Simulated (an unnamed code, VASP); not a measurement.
## Two plane-wave programs on As

```
As
1.0
     3.61440    0.00000    0.00000
    -1.80720    3.13016    0.00000
     0.00000    0.00000   10.63998
As
4
Direct
  0.00000 0.00000 0.93726
  0.00000 0.00000 0.43726
  0.33333 0.66667 0.06774
  0.66667 0.33333 0.56774
```

Alike in both runs: functional PBE; k mesh 9 × 9 × 4; occupations gaussian, width 0.02 eV; no spin polarisation.

The unnamed code relaxed the structure, and its values are those at the end. VASP's run is a single point on that final structure, the one shown.

|  | VASP | unnamed code |
| --- | --- | --- |
| version | VASP 6.6.1 | unnamed code |
| potentials or method | VASP PAW PBE potentials, release 64 (As) | scalar-relativistic, plane waves, PAW |
| plane-wave cutoff (eV) | 520 | 420 |
| valence electrons in the cell | 20 | 60 |

The unnamed code gave:

- gap on the k mesh at the Fermi level (eV): 0.69
- least direct gap on the mesh (eV): 1.10
- pressure (GPa): 0.0
- rms of the force components (eV/Å): 0.001

Problem. What did VASP give for the same quantities?

Solution. gap on the k mesh at the Fermi level (eV): 0.66; least direct gap on the mesh (eV): 1.06; pressure (GPa): 0.3; rms of the force components (eV/Å): 0.048.

The functional is the same, so the differences come from potentials, cutoffs and numerics. VASP's potentials hold 20 valence electrons a cell and the unnamed code's 60, so a difference there can come from the potentials and not from the codes.
